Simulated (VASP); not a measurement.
# HoSiI4 (P-6m2) in VASP: notebook

The runs below take HoSiI4 through relaxation of cell and atoms, single point, with PBE.

All numbers are computed with VASP 6.6.1; they aren't measurements. Logs are shortened: lines on timing, memory, paths and dates and some standing lists are left out, and cuts for length are marked.

## Step 1: The cell of the first run

Symmetry: P-6m2, No. 187, hexagonal system. The conventional cell has a = 7.002 Å, b = 7.002 Å, c = 5.339 Å, α = 90.00°, β = 90.00°, γ = 120.00°. Within 5.4 Å of Ho (site symmetry -6m2) lie 15 I at 4.04 to 4.40 Å and 3 Si at 4.04 Å and 2 Ho at 5.34 Å. Si (site symmetry -6m2) has 9 I at 3.36 to 4.04 Å and 3 Ho at 4.04 Å within 4.4 Å. I (site symmetry -6m2) has 6 I at 3.33 Å and 3 Ho at 4.04 Å and 3 Si at 4.04 Å within 4.4 Å. Within 4.5 Å of I (site symmetry mm2) lie 6 I at 3.33 to 3.55 Å and 2 Si at 3.36 Å and 4 Ho at 4.40 Å.

The cell was generated, and may not be a known phase.

## Step 2: Relaxation of cell and atoms, PBE

INCAR reads:

```
  ALGO = Normal
  EDIFF = 1E-7
  EDIFFG = -0.08
  ENCUT = 500
  GGA = PE
  GGA_COMPAT = False
  IBRION = 2
  ISIF = 3
  ISMEAR = 0
  LASPH = True
  LCHARG = False
  LMAXMIX = 6
  LREAL = False
  LWAVE = False
  NELM = 200
  NELMIN = 4
  NSW = 36
  PREC = Accurate
  SIGMA = 0.2
```

KPOINTS reads:

```
k-points
0
Gamma
  3 3 3
```

POSCAR reads:

```
HoSiI4
1.0
    7.0022180700      0.0000000000      0.0000000000
   -3.5011090400      6.0640987300      0.0000000000
    0.0000000000      0.0000000000      5.3389393500
Ho Si I
1 1 4
Direct
    0.6666666700      0.3333333300      0.0000000000
    0.0000000000      0.0000000000      0.0000000000
    0.3333333300      0.6666666700      0.0000000000
    0.6623906300      0.8311953100      0.5000000000
    0.1688046900      0.8311953100      0.5000000000
    0.1688046900      0.3376093700      0.5000000000
```

Potentials or basis: VASP PAW PBE potentials, release 64 (Ho_3, Si, I), 4f in core.

Run with:

```
cat potpaw_PBE.64/Ho_3/POTCAR potpaw_PBE.64/Si/POTCAR potpaw_PBE.64/I/POTCAR > POTCAR
mpirun -np 1 vasp_std > vasp.out
```

OUTCAR:

```text
EDIFF = 1E-7
   EDIFFG = -0.08
   ENCUT = 500
   GGA = PE
   IBRION = 2
   ISIF = 3
   ISMEAR = 0
   LASPH = True
   LREAL = False
   NELM = 200
   NELMIN = 4
   NSW = 36
   PREC = Accurate

 ion  position               nearest neighbor table
   1  0.667  0.333  0.000-
   2  0.000  0.000  0.000-
   3  0.333  0.667  0.000-   5 3.33   5 3.33   4 3.33   4 3.33   6 3.33   6 3.33
   4  0.662  0.831  0.500-   3 3.33   3 3.33   6 3.46   5 3.46   6 3.55   5 3.55
   5  0.169  0.831  0.500-   3 3.33   3 3.33   4 3.46   6 3.46   4 3.55   6 3.55
   6  0.169  0.338  0.500-   3 3.33   3 3.33   4 3.46   5 3.46   4 3.55   5 3.55

  LATTYP: Found a hexagonal cell.
 ALAT       =     7.0022180700
 C/A-ratio  =     0.7624640216

  Lattice vectors:

 A1 = (   7.0022180700,   0.0000000000,   0.0000000000)
 A2 = (  -3.5011090400,   6.0640987300,   0.0000000000)
 A3 = (   0.0000000000,   0.0000000000,   5.3389393500)

Analysis of symmetry for initial positions (statically):
=====================================================================
 Subroutine PRICEL returns:
 Original cell was already a primitive cell.

 Routine SETGRP: Setting up the symmetry group for a
 hexagonal supercell.

 Subroutine GETGRP returns: Found 12 space group operations
 (whereof 12 operations were pure point group operations)
 out of a pool of 24 trial point group operations.

The static configuration has the point symmetry D_3h.

Analysis of symmetry for dynamics (positions and initial velocities):
=====================================================================
 Subroutine PRICEL returns:
 Original cell was already a primitive cell.

 Routine SETGRP: Setting up the symmetry group for a
 hexagonal supercell.

 Subroutine GETGRP returns: Found 12 space group operations
 (whereof 12 operations were pure point group operations)
 out of a pool of 24 trial point group operations.

The dynamic configuration has the point symmetry D_3h.

 Subroutine INISYM returns: Found 12 space group operations
 (whereof 12 operations are pure point group operations),
 and found     1 'primitive' translations

----------------------------------------------------------------------------------------

                                     Primitive cell

  volume of cell :     226.7028

  direct lattice vectors                    reciprocal lattice vectors
     7.002218070  0.000000000  0.000000000     0.142811890  0.082452484  0.000000000
    -3.501109040  6.064098730  0.000000000     0.000000000  0.164904967  0.000000000
     0.000000000  0.000000000  5.338939350     0.000000000  0.000000000  0.187303120

  length of vectors
     7.002218070  7.002218071  5.338939350     0.164904967  0.164904967  0.187303120

  position of ions in fractional coordinates (direct lattice)
     0.666666670  0.333333330  0.000000000
     0.000000000  0.000000000  0.000000000
     0.333333330  0.666666670  0.000000000
     0.662390630  0.831195310  0.500000000
     0.168804690  0.831195310  0.500000000
     0.168804690  0.337609370  0.500000000

  ion indices of the primitive-cell ions
   primitive index   ion index
                 1           1
                 2           2
                 3           3
                 4           4
                 5           5
                 6           6

----------------------------------------------------------------------------------------

 KPOINTS: k-points

Automatic generation of k-mesh.
 Grid dimensions read from file:
 generate k-points for:    3    3    3

 Generating k-lattice:

  Cartesian coordinates                     Fractional coordinates (reciprocal lattice)
     0.047603963  0.027484161  0.000000000     0.333333333  0.000000000  0.000000000
     0.000000000  0.054968322  0.000000000     0.000000000  0.333333333  0.000000000
     0.000000000  0.000000000  0.062434373     0.000000000  0.000000000  0.333333333

  Length of vectors
     0.054968322  0.054968322  0.062434373

  Shift w.r.t. Gamma in fractional coordinates (k-lattice)
     0.000000000  0.000000000  0.000000000

 Subroutine IBZKPT returns following result:
 ===========================================

 Found      6 irreducible k-points:

 Following reciprocal coordinates:
            Coordinates               Weight
  0.000000  0.000000  0.000000      1.000000
  0.333333 -0.000000  0.000000      6.000000
  0.333333  0.333333  0.000000      2.000000
  0.000000  0.000000  0.333333      2.000000
  0.333333 -0.000000  0.333333     12.000000
  0.333333  0.333333  0.333333      4.000000
   k-points           NKPTS =      6   k-points in BZ     NKDIM =      6   number of bands    NBANDS=     24
   number of dos      NEDOS =    301   number of ions     NIONS =      6
   total plane-waves  NPLWV = 116640
   dimension x,y,z NGX =    54 NGY =   54 NGZ =   40
   dimension x,y,z NGXF=   108 NGYF=  108 NGZF=   80
   ions per type =               1   1   4
   NGX,Y,Z   is equivalent  to a cutoff of  12.82, 12.82, 12.46 a.u.
   NGXF,Y,Z  is equivalent  to a cutoff of  25.64, 25.64, 24.91 a.u.
 SYSTEM =  unknown system
   PREC   = accura    normal or accurate (medium, high low for compatibility)
   ISTART =      0    job   : 0-new  1-cont  2-samecut
   ICHARG =      2    charge: 1-file 2-atom 10-const
   ISPIN  =      1    spin polarized calculation?
   LNONCOLLINEAR =      F non collinear calculations
   LSORBIT =      F    spin-orbit coupling
   LASPH  =      T    aspherical Exc in radial PAW
   ENCUT  =  500.0 eV  36.75 Ry    6.06 a.u.  12.77 12.77  9.73*2*pi/ulx,y,z
   NELM   =    200;   NELMIN=  4; NELMDL= -5     # of ELM steps
   EDIFF  = 0.1E-06   stopping-criterion for ELM
   LREAL  =      F    real-space projection
   EDIFFG = -.8E-01   stopping-criterion for IOM
   NSW    =     36    number of steps for IOM
   IBRION =      2    ionic relax: 0-MD 1-quasi-New 2-CG
   NFREE  =      1    steps in history (QN), initial steepest desc. (CG)
   ISIF   =      3    stress and relaxation
   ISYM   =      2    0-nonsym 1-usesym 2-fastsym
   POTIM  = 0.5000    time-step for ionic-motion
   TEBEG  =    0.0;   TEEND  =   0.0 temperature during run
   PSTRESS=    0.0 pullay stress
   NELECT =      41.0000    total number of electrons
   NUPDOWN=      -1.0000    fix difference up-down
   EMIN   =  10.00;   EMAX   =-10.00  energy-range for DOS
   EFERMI =   0.00;   METHOD = LEGACY
   ISMEAR =     0;   SIGMA  =   0.20  broadening in eV -4-tet -1-fermi 0-gaus
   EFERMI_NEDOS =   21; number of points for ismear=-14 and -15
   IALGO  =     38    algorithm
   IMIX   =      4    mixing-type and parameters
     AMIX     =   0.40;   BMIX     =  1.00
     AMIX_MAG =   1.60;   BMIX_MAG =  1.00
  volume/ion in A,a.u.               =      37.78       254.98
  Fermi-wavevector in a.u.,A,eV,Ry     =   0.925800  1.749508 11.661629  0.857106
  Thomas-Fermi vector in A             =   2.051693
   LORBIT       =      0    0 simple, 1 ext, 2 COOP (PROOUT), +10 PAW based schemes
   GGA     = PE    functional components
   LHFCALC =     F    Hartree Fock is set to
   AEXX    =    0.0000 exact exchange contribution
   IVDW    =     0    specifies the selected vdW correction
   LEPSILON=     F    determine dielectric tensor
   LRPA    =     F    only Hartree local field effects (RPA)
 conjugate gradient relaxation of ions
 non-spin polarized calculation
 Gauss-broadening in eV      SIGMA  =   0.20
  energy-cutoff  :      500.00
  volume of cell :      226.70
 maximum number of plane-waves:      5781
 NGX is ok and might be reduce to    54
   NGX = 25   NGY = 25   NGZ = 19

--------------------------------------- Ionic step        1  -------------------------------------------

 number of electron      41.0000002 magnetization

 Free energy of the ion-electron system (eV)
  ---------------------------------------------------
  ext. energy  EPLUGINS =         0.00000000
  ---------------------------------------------------
  free energy    TOTEN  =       -11.97384341 eV

  energy without entropy =      -11.81334109  energy(sigma->0) =      -11.89359225

------------------------ aborting loop because EDIFF is reached ----------------------------------------

  FORCE on cell =-STRESS in cart. coord.  units (eV):
  Direction    XX          YY          ZZ          XY          YZ          ZX
  --------------------------------------------------------------------------------------
  -------------------------------------------------------------------------------------
  Total        0.1360089      0.1360089     -2.3218748     -0.0000000     -0.0000000      0.0000000
  in kB        0.9612161      0.9612161    -16.4093924     -0.0000000     -0.0000000      0.0000000
  external PRESSURE =      -4.8289867 kB  Pullay stress =       0.0000000 kB
[... 101 lines left out ...]
  FREE ENERGIE OF THE ION-ELECTRON SYSTEM (eV)
  ---------------------------------------------------
  free  energy   TOTEN  =       -12.2538029723 eV

  energy  without entropy=      -12.1155876057  energy(sigma->0) =      -12.18469529

[... ionic steps 4 to 9 ...]

--------------------------------------- Ionic step       10  -------------------------------------------

 number of electron      41.0000002 magnetization

------------------------ aborting loop because EDIFF is reached ----------------------------------------

  FORCE on cell =-STRESS in cart. coord.  units (eV):
  Direction    XX          YY          ZZ          XY          YZ          ZX
  --------------------------------------------------------------------------------------
  -------------------------------------------------------------------------------------
  Total       -0.5994629     -0.5994629      0.4746332      0.0000000      0.0000000      0.0000000
  in kB       -3.7782159     -3.7782159      2.9914560      0.0000000      0.0000000      0.0000000
  external PRESSURE =      -1.5216586 kB  Pullay stress =       0.0000000 kB
[... 65 lines left out ...]
  energy  without entropy=      -13.0871617271  energy(sigma->0) =      -13.12409904

--------------------------------------- Ionic step       12  -------------------------------------------

 number of electron      40.9999998 magnetization

 Free energy of the ion-electron system (eV)
  ---------------------------------------------------
  ext. energy  EPLUGINS =         0.00000000
  ---------------------------------------------------
  free energy    TOTEN  =       -13.16315239 eV

  energy without entropy =      -13.09246744  energy(sigma->0) =      -13.12780992

 E-fermi :   3.1819     XC(G=0):  -8.0674

 val. band max:        3.1017545892   @ k =   0.0000   0.0000   0.3333
 cond. band min:       3.3481374827   @ k =   0.0000   0.0000   0.0000
 fundamental gap:      0.2463828935
 Fermi energy:         3.1819279100

 k-point     1 :       0.0000    0.0000    0.0000
  band No.  band energies     occupation
      1     -24.0153      2.00000
      2     -24.0153      2.00000
      3     -23.7637      2.00000
      4     -10.5087      2.00000
      5      -9.4667      2.00000
      6      -9.4667      2.00000
[... 184 lines left out ...]
  FREE ENERGIE OF THE ION-ELECTRON SYSTEM (eV)
  ---------------------------------------------------
  free  energy   TOTEN  =       -13.1631523932 eV

  energy  without entropy=      -13.0924674413  energy(sigma->0) =      -13.12780992

 reached required accuracy - stopping structural energy minimisation
```

Wall time 32 min (1 thread of AMD EPYC, shared host); peak memory 0.34 GiB.

Results:

```yaml
Free_energy: -13.1632 eV
Relaxed_volume: 41.48 Å³/atom
Relaxed_cell: a = 8.309 Å, b = 8.309 Å, c = 4.162 Å, α = 90.00°, β = 90.00°, γ = 120.00°
Space_group_after_relaxing_to_0.1_Å: P-6m2 (No. 187)
Energy_gained_by_relaxing: 198.2 meV/atom
Ionic_steps: 12
Pressure_after_relaxing: 0.1 GPa
Largest_force_after_relaxing: 0.008 eV/Å
Band_gap_on_the_k_mesh: zero (an odd number of electrons rules out a gap without spin polarisation)
```

Forces on the atoms (eV/Å):
```
Ho   0.000  0.000  0.000
Si   0.000  0.000  0.000
I    0.000  0.000  0.000
I   -0.007 -0.004  0.000
I    0.007 -0.004  0.000
I    0.000  0.008  0.000
```

Stress tensor (GPa, compression positive):
```
0.07 0.00 0.00
0.00 0.07 0.00
0.00 0.00 0.22
```

Step by step:
```tsv
step	energy change (eV)	largest force (eV/Å)	pressure (GPa)	volume (Å³)
1	0.0000	1.1227	-0.48	226.70
2	-0.1829	0.5944	-0.22	222.96
3	-0.2800	0.0933	0.44	218.22
4	-0.2813	0.1764	0.55	217.65
5	-0.3915	0.1318	0.38	221.14
6	-0.8342	0.1221	0.04	230.37
7	-1.0777	0.4875	0.89	242.25
8	-1.1255	0.4748	0.53	240.58
9	-1.1654	0.2363	-0.22	255.91
10	-1.1659	0.2583	-0.15	254.21
11	-1.1872	0.0808	0.03	250.44
12	-1.1893	0.0077	0.12	248.86
```

Final structure:
```xyz
6
Lattice="8.3091 0.0000 0.0000 -4.1545 7.1959 0.0000 0.0000 0.0000 4.1622" Properties=species:S:1:pos:R:3 pbc="T T T"
Ho    4.1545    2.3986    0.0000
Si    0.0000    0.0000    0.0000
I     0.0000    4.7972    0.0000
I     2.3463    6.1519    2.0811
I    -2.3463    6.1519    2.0811
I     0.0000    2.0880    2.0811
```

Caveat: the k points lie up to 0.50 Å⁻¹ apart in the final cell, too coarse for converged energies and pressures of a metal; a cell axis changed by over 15 % at a fixed basis, so the end point is rough; spin-orbit coupling is left out, which moves the levels of the heavy elements; the 4f electrons are frozen in the core, so they carry no moment and show no levels; an odd number of electrons without spin polarisation forces a metal; a magnetic or distorted state may lie lower; the run has no spin polarisation. Spin polarisation is off, so any magnetic state and its effect on volume and gap are missing.

(Continued in part 2 of 2.)

The gap in the log of VASP goes by the Fermi energy; the results here count the filled bands.